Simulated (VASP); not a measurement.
# H4CN2O (P-42_1m) in VASP: single point with PBE0

Aim: the single point of H4CN2O with PBE0.

All numbers are computed with VASP 6.6.1; they aren't measurements. Logs are shortened: lines on timing, memory, paths and dates and some standing lists are left out, and cuts for length are marked.

## Step 1: The cell of the first run

It takes space group P-42_1m (No. 113, tetragonal). Conventional cell: a = 5.577 Å, b = 5.577 Å, c = 4.671 Å, α = 90.00°, β = 90.00°, γ = 90.00°. H (site symmetry m) has 1 N at 1.01 Å within 1.4 Å. Within 1.4 Å of H (site symmetry m) lie 1 N at 1.01 Å. Within 1.7 Å of C (site symmetry 2mm) lie 1 O at 1.26 Å and 2 N at 1.34 Å. N (site symmetry m) has 2 H at 1.01 Å and 1 C at 1.34 Å within 1.4 Å. Within 1.7 Å of O (site symmetry 2mm) lie 1 C at 1.26 Å.

## Step 2: Single point, PBE0

POSCAR reads:

```
H4CN2O
1.0
    5.5765592100      0.0000000000      0.0000000000
    0.0000000000      5.5765592100      0.0000000000
    0.0000000000      0.0000000000      4.6710345900
H C N O
8 2 4 2
Direct
    0.2577016800      0.7577016800      0.2811983100
    0.7577016800      0.7422983200      0.7188016900
    0.7422983200      0.2422983200      0.2811983100
    0.2422983200      0.2577016800      0.7188016900
    0.1435360200      0.6435360200      0.9598562300
    0.6435360200      0.8564639800      0.0401437700
    0.8564639800      0.3564639800      0.9598562300
    0.3564639800      0.1435360200      0.0401437700
    0.0000000000      0.5000000000      0.3260573500
    0.5000000000      0.0000000000      0.6739426500
    0.1454359500      0.6454359500      0.1763180500
    0.6454359500      0.8545640500      0.8236819500
    0.8545640500      0.3545640500      0.1763180500
    0.3545640500      0.1454359500      0.8236819500
    0.0000000000      0.5000000000      0.5962003600
    0.5000000000      0.0000000000      0.4037996400
```

INCAR.step1 reads:

```
ALGO = Normal
EDIFF = 1E-5
ENCUT = 520
GGA = PE
ISIF = 2
ISMEAR = -1
LASPH = True
LCHARG = False
LREAL = Auto
LWAVE = True
NBANDS = 38
NELM = 80
PREC = Accurate
SIGMA = 0.02
```

INCAR.step2 reads:

```
AEXX = 0.25
ALGO = Normal
EDIFF = 1E-6
ENCUT = 520
GGA = PE
ISIF = 2
ISMEAR = -1
ISTART = 1
LASPH = True
LCHARG = False
LHFCALC = True
LREAL = Auto
LWAVE = False
NBANDS = 38
NELM = 80
PREC = Accurate
PRECFOCK = Fast
SIGMA = 0.02
```

KPOINTS reads:

```
k-points
0
Gamma
  2 2 4
```

Potentials or basis: VASP PAW PBE potentials, release 64 (H, C, N, O).

Run with:

```bash
$ cat potpaw_PBE.64/H/POTCAR potpaw_PBE.64/C/POTCAR potpaw_PBE.64/N/POTCAR potpaw_PBE.64/O/POTCAR > POTCAR
$ cp INCAR.step1 INCAR
$ mpirun -np 1 vasp_std > vasp.out
$ cp INCAR.step2 INCAR
$ mpirun -np 1 vasp_std > vasp.out
```

OUTCAR:

```text
AEXX = 0.25
   EDIFF = 1E-6
   ENCUT = 520
   GGA = PE
   ISIF = 2
   ISMEAR = -1
   ISTART = 1
   LASPH = True
   LHFCALC = True
   LREAL = Auto
   NELM = 80
   PREC = Accurate
   PRECFOCK = Fast

 ion  position               nearest neighbor table
   1  0.258  0.758  0.281-  11 1.01
   2  0.758  0.742  0.719-  12 1.01
   3  0.742  0.242  0.281-  13 1.01
   4  0.242  0.258  0.719-  14 1.01
   5  0.144  0.644  0.960-  11 1.01
   6  0.644  0.856  0.040-  12 1.01
   7  0.856  0.356  0.960-  13 1.01
   8  0.356  0.144  0.040-  14 1.01
   9  0.000  0.500  0.326-  15 1.26  13 1.34  11 1.34
  10  0.500  0.000  0.674-  16 1.26  14 1.34  12 1.34
  11  0.145  0.645  0.176-   5 1.01   1 1.01   9 1.34
  12  0.645  0.855  0.824-   6 1.01   2 1.01  10 1.34
  13  0.855  0.355  0.176-   7 1.01   3 1.01   9 1.34
  14  0.355  0.145  0.824-   8 1.01   4 1.01  10 1.34
  15  0.000  0.500  0.596-   9 1.26
  16  0.500  0.000  0.404-  10 1.26

  LATTYP: Found a simple tetragonal cell.
 ALAT       =     5.5765592100
 C/A-ratio  =     0.8376194736

  Lattice vectors:

 A1 = (   5.5765592100,   0.0000000000,   0.0000000000)
 A2 = (   0.0000000000,   5.5765592100,   0.0000000000)
 A3 = (   0.0000000000,   0.0000000000,   4.6710345900)

Analysis of symmetry for initial positions (statically):
=====================================================================
 Subroutine PRICEL returns:
 Original cell was already a primitive cell.

 Routine SETGRP: Setting up the symmetry group for a
 simple tetragonal supercell.

 Subroutine GETGRP returns: Found  8 space group operations
 (whereof  4 operations were pure point group operations)
 out of a pool of 16 trial point group operations.

The static configuration has the point symmetry S_4 .
 The point group associated with its full space group is D_2d.

Analysis of symmetry for dynamics (positions and initial velocities):
=====================================================================
 Subroutine PRICEL returns:
 Original cell was already a primitive cell.

 Routine SETGRP: Setting up the symmetry group for a
[... 124 lines left out ...]
   NFREE  =      0    steps in history (QN), initial steepest desc. (CG)
   ISIF   =      2    stress and relaxation
   ISYM   =      3    0-nonsym 1-usesym 2-fastsym
   POTIM  = 0.5000    time-step for ionic-motion
   TEBEG  =    0.0;   TEEND  =   0.0 temperature during run
   PSTRESS=    0.0 pullay stress
   NELECT =      48.0000    total number of electrons
   NUPDOWN=      -1.0000    fix difference up-down
   EMIN   =  10.00;   EMAX   =-10.00  energy-range for DOS
   EFERMI =   0.00;   METHOD = LEGACY
   ISMEAR =    -1;   SIGMA  =   0.02  broadening in eV -4-tet -1-fermi 0-gaus
   EFERMI_NEDOS =   21; number of points for ismear=-14 and -15
   IALGO  =     38    algorithm
   IMIX   =      1    mixing-type and parameters
     AMIX     =   0.40;   BMIX     =  1.00
     AMIX_MAG =   1.60;   BMIX_MAG =  1.00
  volume/ion in A,a.u.               =       9.08        61.27
  Fermi-wavevector in a.u.,A,eV,Ry     =   1.131810  2.138810 17.428965  1.280993
  Thomas-Fermi vector in A             =   2.268509
   LORBIT       =      0    0 simple, 1 ext, 2 COOP (PROOUT), +10 PAW based schemes
   GGA     = PE    functional components
   LHFCALC =     T    Hartree Fock is set to
   PRECFOCK=fast      Normal, Fast or Accurate (Low or Medium for compatibility)
   ENCUT4O =  -1.0   cutoff for four orbital integrals eV
   NKREDX  =     1    reduce k-point grid by
   NKREDY  =     1    reduce k-point grid by
   NKREDZ  =     1    reduce k-point grid by
   AEXX    =    0.2500 exact exchange contribution
   HFSCREEN=    0.0000 screening length (either q_TF or 0.3 A-1)
   HFSCREENC=   0.0000 screening length for correlation (either q_TF or 0.3 A-1)
   ENCUTFOCK=  -1.0 apply spherical cutoff to Coloumb kernel
   IVDW    =     0    specifies the selected vdW correction
   LEPSILON=     F    determine dielectric tensor
   LRPA    =     F    only Hartree local field effects (RPA)
 non-spin polarized calculation
  energy-cutoff  :      520.00
  volume of cell :      145.26
 maximum number of plane-waves:      3944
 NGX is ok and might be reduce to    42
  NGX = 24; NGY = 24; NGZ = 20

 number of electron      47.9999990 magnetization

 Free energy of the ion-electron system (eV)
  ---------------------------------------------------
  ext. energy  EPLUGINS =         0.00000000
  ---------------------------------------------------
  free energy    TOTEN  =      -122.50240447 eV

  energy without entropy =     -122.50240447  energy(sigma->0) =     -122.50240447

 E-fermi :  -2.1351     XC(G=0):  -6.2208

 val. band max:       -2.5984545831   @ k =   0.0000   0.0000   0.0000
 cond. band min:       4.7839221000   @ k =   0.0000   0.0000   0.0000
 fundamental gap:      7.3823766831
 Fermi energy:        -2.1350863040

 k-point     1 :       0.0000    0.0000    0.0000
  band No.  band energies     occupation
      1     -24.9499      2.00000
      2     -24.7527      2.00000
      3     -21.0849      2.00000
      4     -21.0474      2.00000
      5     -19.8988      2.00000
      6     -19.8988      2.00000
[... 340 lines left out ...]
     35      11.6611      0.00000
     36      11.6611      0.00000
 [bands above 36 left out]

------------------------ aborting loop because EDIFF is reached ----------------------------------------

  FORCE on cell =-STRESS in cart. coord.  units (eV):
  Direction    XX          YY          ZZ          XY          YZ          ZX
  --------------------------------------------------------------------------------------
  -------------------------------------------------------------------------------------
  Total       -0.1612970     -0.1612970     -0.4139617      0.0000000      0.0000000      0.0000000
  in kB       -1.7790625     -1.7790625     -4.5658854      0.0000000      0.0000000      0.0000000
  external PRESSURE =      -2.7080034 kB  Pullay stress =       0.0000000 kB

 VOLUME and BASIS-vectors are now :
 -----------------------------------------------------------------------------
  energy-cutoff  :      520.00
  volume of cell :      145.26
      direct lattice vectors                 reciprocal lattice vectors
     5.576559210  0.000000000  0.000000000     0.179322045  0.000000000  0.000000000
     0.000000000  5.576559210  0.000000000     0.000000000  0.179322045  0.000000000
     0.000000000  0.000000000  4.671034590     0.000000000  0.000000000  0.214085334

 POSITION                                       TOTAL-FORCE (eV/Angst)
 -----------------------------------------------------------------------------------
      1.43709      4.22537      1.31349        -0.024473     -0.024473     -0.030373
      4.22537      4.13947      3.35755        -0.024473      0.024473      0.030373
      4.13947      1.35119      1.31349         0.024473      0.024473     -0.030373
      1.35119      1.43709      3.35755         0.024473     -0.024473      0.030373
      0.80044      3.58872      4.48352        -0.014387     -0.014387      0.064240
      3.58872      4.77612      0.18751        -0.014387      0.014387     -0.064240
[... 8 lines left out ...]
      0.00000      2.78828      2.78487        -0.000000      0.000000      0.026788
      2.78828      0.00000      1.88616        -0.000000      0.000000     -0.026788
 -----------------------------------------------------------------------------------
    total drift:                               -0.000000     -0.000000      0.000001

  FREE ENERGIE OF THE ION-ELECTRON SYSTEM (eV)
  ---------------------------------------------------
  free  energy   TOTEN  =      -122.5024044654 eV

  energy  without entropy=     -122.5024044653  energy(sigma->0) =     -122.50240447
```

OUTCAR.step1:

```text
EDIFF = 1E-5
   ENCUT = 520
   GGA = PE
   ISIF = 2
[... 606 lines left out ...]
      0.80044      3.58872      4.48352         0.008808      0.008808     -0.313681
      3.58872      4.77612      0.18751         0.008808     -0.008808      0.313681
[... 8 lines left out ...]
      0.00000      2.78828      2.78487        -0.000000      0.000000      0.950765
      2.78828      0.00000      1.88616        -0.000000      0.000000     -0.950765
 -----------------------------------------------------------------------------------
    total drift:                                0.000000      0.000000      0.000000

  FREE ENERGIE OF THE ION-ELECTRON SYSTEM (eV)
  ---------------------------------------------------
  free  energy   TOTEN  =       -97.3344237260 eV

  energy  without entropy=      -97.3344237260  energy(sigma->0) =      -97.33442373
```

It took 25 min on 1 thread of Intel Xeon 8259CL, shared host; peak memory 0.29 GiB.

What came out:

```
Free energy            : -122.5024 eV
Pressure               : -0.3 GPa
Largest force          : 0.275 eV/Å
Band gap on the k mesh : 7.38 eV
```

Forces on the atoms (eV/Å):
```
H   -0.024 -0.024 -0.030
H   -0.024  0.024  0.030
H    0.024  0.024 -0.030
H    0.024 -0.024  0.030
H   -0.014 -0.014  0.064
H   -0.014  0.014 -0.064
H    0.014  0.014  0.064
H    0.014 -0.014 -0.064
C    0.000  0.000 -0.275
C    0.000  0.000  0.275
N   -0.108 -0.108  0.108
N   -0.108  0.108 -0.108
N    0.108  0.108  0.108
N    0.108 -0.108 -0.108
O    0.000  0.000  0.027
O    0.000  0.000 -0.027
```

Levels at points of the mesh, in eV from the valence-band top:
| k point | band 21 | band 22 | band 23 | band 24 | band 25 | band 26 | band 27 | band 28 |
| --- | --- | --- | --- | --- | --- | --- | --- | --- |
| (0.00, 0.00, 0.00) | -1.14 | -0.69 | -0.69 | 0.00 | 7.38 | 8.44 | 8.44 | 10.40 |
| (0.50, 0.00, 0.00) | -0.82 | -0.82 | -0.35 | -0.35 | 8.12 | 8.12 | 9.09 | 9.09 |
| (0.50, 0.50, 0.00) | -0.75 | -0.75 | -0.28 | -0.28 | 7.98 | 7.98 | 9.54 | 9.54 |
| (0.00, 0.00, 0.50) | -0.92 | -0.66 | -0.66 | -0.20 | 8.64 | 8.88 | 8.88 | 9.59 |
| (0.50, 0.00, 0.50) | -0.76 | -0.76 | -0.33 | -0.33 | 8.71 | 8.71 | 9.69 | 9.69 |
| (0.50, 0.50, 0.50) | -0.73 | -0.73 | -0.26 | -0.26 | 8.65 | 8.65 | 10.51 | 10.51 |

Caveat: the k points lie up to 0.56 Å⁻¹ apart; this functional lacks dispersion, which holds the molecules together, so the pressure and a relaxed volume are unreliable; the PAW data sets were made with another functional, which shifts forces and pressure a little.
